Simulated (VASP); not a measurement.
# CuCl (F-43m) in VASP: a series of runs

Runs on CuCl. Level: PBE. Tasks: single point.

Program: VASP 6.6.1. These are calculated values, not measurements. Logs are shortened: lines on timing, memory, paths and dates and some standing lists are left out, and cuts for length are marked.

### 1 The cell of the first run

Symmetry: F-43m, No. 216, cubic system. Conventional cell: a = 5.465 Å, b = 5.465 Å, c = 5.465 Å, α = 90.00°, β = 90.00°, γ = 90.00°. Within 3.1 Å of Cu (site symmetry -43m) lie 4 Cl at 2.37 Å. Cl (site symmetry -43m) has 4 Cu at 2.37 Å within 3.1 Å.

### 2 Single point, PBE

Input file INCAR:

```
PREC = Accurate
ENCUT = 600
EDIFF = 1E-6
ISMEAR = 0
SIGMA = 0.01
LREAL = False
LASPH = True
NELM = 120
ALGO = Normal
ISIF = 2
LWAVE = False
LCHARG = False
GGA = PE
NBANDS = 16
GGA_COMPAT = False
```

Input file KPOINTS:

```
regular mesh
0
Gamma
  2 2 2
```

Input file POSCAR:

```
CuCl
1.0
    0.0000000000      2.7325623600      2.7325623600
    2.7325623600      0.0000000000      2.7325623600
    2.7325623600      2.7325623600      0.0000000000
Cu Cl
1 1
Direct
    0.0000000000      0.0000000000      0.0000000000
    0.2500000000      0.2500000000      0.2500000000
```

Potentials or basis: VASP PAW PBE potentials, release 64 (Cu, Cl).

On the command line:

```sh
$ cat potpaw_PBE.64/Cu/POTCAR potpaw_PBE.64/Cl/POTCAR > POTCAR
$ mpirun -np 1 vasp_std > vasp.out
```

OUTCAR:

```text
PREC = Accurate
   ENCUT = 600
   EDIFF = 1E-6
   ISMEAR = 0
   LREAL = False
   LASPH = True
   NELM = 120
   ISIF = 2
   GGA = PE

 ion  position               nearest neighbor table
   1  0.000  0.000  0.000-   2 2.37   2 2.37   2 2.37   2 2.37
   2  0.250  0.250  0.250-   1 2.37   1 2.37   1 2.37   1 2.37

  LATTYP: Found a face centered cubic cell.
 ALAT       =     5.4651247200

  Lattice vectors:

 A1 = (   0.0000000000,   2.7325623600,   2.7325623600)
 A2 = (   2.7325623600,   0.0000000000,   2.7325623600)
 A3 = (   2.7325623600,   2.7325623600,   0.0000000000)

Analysis of symmetry for initial positions (statically):
=====================================================================
 Subroutine PRICEL returns:
 Original cell was already a primitive cell.

 Routine SETGRP: Setting up the symmetry group for a
 face centered cubic supercell.

 Subroutine GETGRP returns: Found 24 space group operations
 (whereof 24 operations were pure point group operations)
 out of a pool of 48 trial point group operations.

The static configuration has the point symmetry T_d .

Analysis of symmetry for dynamics (positions and initial velocities):
=====================================================================
 Subroutine PRICEL returns:
 Original cell was already a primitive cell.

 Routine SETGRP: Setting up the symmetry group for a
 face centered cubic supercell.

 Subroutine GETGRP returns: Found 24 space group operations
 (whereof 24 operations were pure point group operations)
 out of a pool of 48 trial point group operations.

The dynamic configuration has the point symmetry T_d .

 Subroutine INISYM returns: Found 24 space group operations
 (whereof 24 operations are pure point group operations),
 and found     1 'primitive' translations

----------------------------------------------------------------------------------------

                                     Primitive cell

  volume of cell :      40.8075

  direct lattice vectors                    reciprocal lattice vectors
     0.000000000  2.732562360  2.732562360    -0.182978441  0.182978441  0.182978441
     2.732562360  0.000000000  2.732562360     0.182978441 -0.182978441  0.182978441
     2.732562360  2.732562360  0.000000000     0.182978441  0.182978441 -0.182978441

  length of vectors
     3.864426750  3.864426750  3.864426750     0.316927956  0.316927956  0.316927956

  position of ions in fractional coordinates (direct lattice)
     0.000000000  0.000000000  0.000000000
     0.250000000  0.250000000  0.250000000

  ion indices of the primitive-cell ions
   primitive index   ion index
                 1           1
                 2           2

----------------------------------------------------------------------------------------

 KPOINTS: regular mesh

Automatic generation of k-mesh.
 Grid dimensions read from file:
 generate k-points for:    2    2    2

 Generating k-lattice:

  Cartesian coordinates                     Fractional coordinates (reciprocal lattice)
    -0.091489220  0.091489220  0.091489220     0.500000000  0.000000000  0.000000000
     0.091489220 -0.091489220  0.091489220     0.000000000  0.500000000  0.000000000
     0.091489220  0.091489220 -0.091489220     0.000000000  0.000000000  0.500000000

  Length of vectors
     0.158463978  0.158463978  0.158463978

  Shift w.r.t. Gamma in fractional coordinates (k-lattice)
     0.000000000  0.000000000  0.000000000

 Subroutine IBZKPT returns following result:
 ===========================================

 Found      3 irreducible k-points:

 Following reciprocal coordinates:
            Coordinates               Weight
  0.000000  0.000000  0.000000      1.000000
  0.500000  0.000000  0.000000      4.000000
  0.500000  0.500000  0.000000      3.000000
   k-points           NKPTS =      3   k-points in BZ     NKDIM =      3   number of bands    NBANDS=     16
   number of dos      NEDOS =    301   number of ions     NIONS =      2
   total plane-waves  NPLWV =  32768
   dimension x,y,z NGX =    32 NGY =   32 NGZ =   32
   dimension x,y,z NGXF=    64 NGYF=   64 NGZF=   64
   ions per type =               1   1
   NGX,Y,Z   is equivalent  to a cutoff of  13.77, 13.77, 13.77 a.u.
   NGXF,Y,Z  is equivalent  to a cutoff of  27.53, 27.53, 27.53 a.u.
 SYSTEM =  unknown system
   PREC   = accura    normal or accurate (medium, high low for compatibility)
   ISTART =      0    job   : 0-new  1-cont  2-samecut
   ICHARG =      2    charge: 1-file 2-atom 10-const
   ISPIN  =      1    spin polarized calculation?
   LNONCOLLINEAR =      F non collinear calculations
   LSORBIT =      F    spin-orbit coupling
   LASPH  =      T    aspherical Exc in radial PAW
   ENCUT  =  600.0 eV  44.10 Ry    6.64 a.u.   7.72  7.72  7.72*2*pi/ulx,y,z
   NELM   =    120;   NELMIN=  2; NELMDL= -5     # of ELM steps
   EDIFF  = 0.1E-05   stopping-criterion for ELM
   LREAL  =      F    real-space projection
   EDIFFG = 0.1E-04   stopping-criterion for IOM
   NSW    =      0    number of steps for IOM
   IBRION =     -1    ionic relax: 0-MD 1-quasi-New 2-CG
   NFREE  =      0    steps in history (QN), initial steepest desc. (CG)
   ISIF   =      2    stress and relaxation
   ISYM   =      2    0-nonsym 1-usesym 2-fastsym
   POTIM  = 0.5000    time-step for ionic-motion
   TEBEG  =    0.0;   TEEND  =   0.0 temperature during run
   PSTRESS=    0.0 pullay stress
   NELECT =      18.0000    total number of electrons
   NUPDOWN=      -1.0000    fix difference up-down
   EMIN   =  10.00;   EMAX   =-10.00  energy-range for DOS
   EFERMI =   0.00;   METHOD = LEGACY
   ISMEAR =     0;   SIGMA  =   0.01  broadening in eV -4-tet -1-fermi 0-gaus
   EFERMI_NEDOS =   21; number of points for ismear=-14 and -15
   IALGO  =     38    algorithm
   IMIX   =      4    mixing-type and parameters
     AMIX     =   0.40;   BMIX     =  1.00
     AMIX_MAG =   1.60;   BMIX_MAG =  1.00
  volume/ion in A,a.u.               =      20.40       137.69
  Fermi-wavevector in a.u.,A,eV,Ry     =   1.246194  2.354965 21.129834  1.552999
  Thomas-Fermi vector in A             =   2.380382
   LORBIT       =      0    0 simple, 1 ext, 2 COOP (PROOUT), +10 PAW based schemes
   GGA     = PE    functional components
   LHFCALC =     F    Hartree Fock is set to
   AEXX    =    0.0000 exact exchange contribution
   IVDW    =     0    specifies the selected vdW correction
   LEPSILON=     F    determine dielectric tensor
   LRPA    =     F    only Hartree local field effects (RPA)
 non-spin polarized calculation
 Gauss-broadening in eV      SIGMA  =   0.01
  energy-cutoff  :      600.00
  volume of cell :       40.81
 maximum number of plane-waves:      1380
 NGX is ok and might be reduce to    32
   NGX = 15   NGY = 15   NGZ = 15

 number of electron      18.0000009 magnetization

 Free energy of the ion-electron system (eV)
  ---------------------------------------------------
  ext. energy  EPLUGINS =         0.00000000
  ---------------------------------------------------
  free energy    TOTEN  =        -5.89082851 eV

  energy without entropy =       -5.89082851  energy(sigma->0) =       -5.89082851

 E-fermi :   3.6564     XC(G=0):  -9.1976

 val. band max:        3.5984180884   @ k =   0.0000   0.0000   0.0000
 cond. band min:       4.1754196822   @ k =   0.0000   0.0000   0.0000
 fundamental gap:      0.5770015938
 Fermi energy:         3.6564061138

 k-point     1 :       0.0000    0.0000    0.0000
  band No.  band energies     occupation
      1     -13.0283      2.00000
      2      -1.0474      2.00000
      3      -1.0474      2.00000
      4      -1.0474      2.00000
      5       2.1326      2.00000
      6       2.1326      2.00000
[... 8 lines left out ...]
     15      15.3777      0.00000
     16      16.2050      0.00000

 k-point     2 :       0.5000    0.0000    0.0000
  band No.  band energies     occupation
      1     -12.6010      2.00000
      2      -2.6928      2.00000
      3      -1.0242      2.00000
      4      -1.0242      2.00000
      5       2.1996      2.00000
      6       2.1996      2.00000
[... 8 lines left out ...]
     15      16.6973      0.00000
     16      16.6973      0.00000

 k-point     3 :       0.5000    0.5000    0.0000
  band No.  band energies     occupation
      1     -12.4641      2.00000
      2      -2.6501      2.00000
      3      -1.1526      2.00000
      4      -1.1526      2.00000
      5       2.0331      2.00000
      6       2.2463      2.00000
[... 8 lines left out ...]
     15      16.6612      0.00000
     16      17.5905      0.00000

------------------------ aborting loop because EDIFF is reached ----------------------------------------

  FORCE on cell =-STRESS in cart. coord.  units (eV):
  Direction    XX          YY          ZZ          XY          YZ          ZX
  --------------------------------------------------------------------------------------
  -------------------------------------------------------------------------------------
  Total        0.4711516      0.4711516      0.4711516      0.0000000      0.0000000      0.0000000
  in kB       18.4982647     18.4982647     18.4982647      0.0000000      0.0000000      0.0000000
  external PRESSURE =      18.4982647 kB  Pullay stress =       0.0000000 kB

 VOLUME and BASIS-vectors are now :
 -----------------------------------------------------------------------------
  energy-cutoff  :      600.00
  volume of cell :       40.81
      direct lattice vectors                 reciprocal lattice vectors
     0.000000000  2.732562360  2.732562360    -0.182978441  0.182978441  0.182978441
     2.732562360  0.000000000  2.732562360     0.182978441 -0.182978441  0.182978441
     2.732562360  2.732562360  0.000000000     0.182978441  0.182978441 -0.182978441

 POSITION                                       TOTAL-FORCE (eV/Angst)
 -----------------------------------------------------------------------------------
      0.00000      0.00000      0.00000         0.000000      0.000000      0.000000
      1.36628      1.36628      1.36628        -0.000000     -0.000000     -0.000000
 -----------------------------------------------------------------------------------
    total drift:                                0.000001      0.000001      0.000001

  FREE ENERGIE OF THE ION-ELECTRON SYSTEM (eV)
  ---------------------------------------------------
  free  energy   TOTEN  =        -5.8908285114 eV

  energy  without entropy=       -5.8908285114  energy(sigma->0) =       -5.89082851
```

It took 5.5 s on 1 thread of Intel Xeon 6975P-C, shared host; peak memory 0.17 GiB.

Results:

```
Free energy            : -5.8908 eV
Pressure               : 1.8 GPa
Band gap on the k mesh : 0.58 eV, direct
```

Caveat: the k points lie up to 1.00 Å⁻¹ apart.

### 3 Single point, PBE

Input file INCAR:

```
SYSTEM = CuCl
ALGO     = Normal         ! electronic algorithm
EDIFF    = 1E-6           ! SCF threshold, eV
ENCUT    = 600            ! plane-wave cutoff, eV
GGA      = PE             ! functional
GGA_COMPAT= .FALSE.      
ISIF     = 2              ! what is computed and relaxed
ISMEAR   = 0              ! smearing method
LASPH    = .TRUE.         ! aspherical terms in the spheres
LCHARG   = .TRUE.         ! write CHGCAR
LELF     = .TRUE.         ! ELF
LREAL    = .FALSE.        ! projectors in reciprocal space
LVHAR    = .TRUE.       
LWAVE    = .FALSE.        ! write WAVECAR
NBANDS   = 16             ! bands
NELM     = 120            ! most SCF steps
PREC     = Accurate       ! precision mode
SIGMA    = 0.01           ! smearing width, eV
```

Input file KPOINTS:

```
k-points
0
G
  2 2 2
  0 0 0
```

POSCAR is that of step 2.

Potentials or basis: VASP PAW PBE potentials, release 64 (Cu, Cl).

On the command line:

```sh
$ cat potpaw_PBE.64/Cu/POTCAR potpaw_PBE.64/Cl/POTCAR > POTCAR
$ mpirun -np 1 vasp_std > vasp.out
```

Run time: 5.1 s. Hardware: 1 thread of Intel Xeon 6975P-C, shared host; peak memory 0.17 GiB.

The run converged. Its results:

```yaml
Free_energy: -5.8908 eV
Pressure: 1.8 GPa
Band_gap_on_the_k_mesh: 0.58 eV, direct
```

Levels at points of the mesh, in eV from the valence-band top:
```csv
k point,band 7,band 8,band 9,band 10,band 11,band 12
"(0.00, 0.00, 0.00)",0.00,0.00,0.00,0.58,6.82,6.82
"(0.50, 0.00, 0.00)",-1.34,-0.55,-0.55,2.92,6.82,7.23
"(0.50, 0.50, 0.00)",-1.30,-1.09,-1.09,3.52,4.49,8.79
```

Caveat: the k points lie up to 1.00 Å⁻¹ apart.
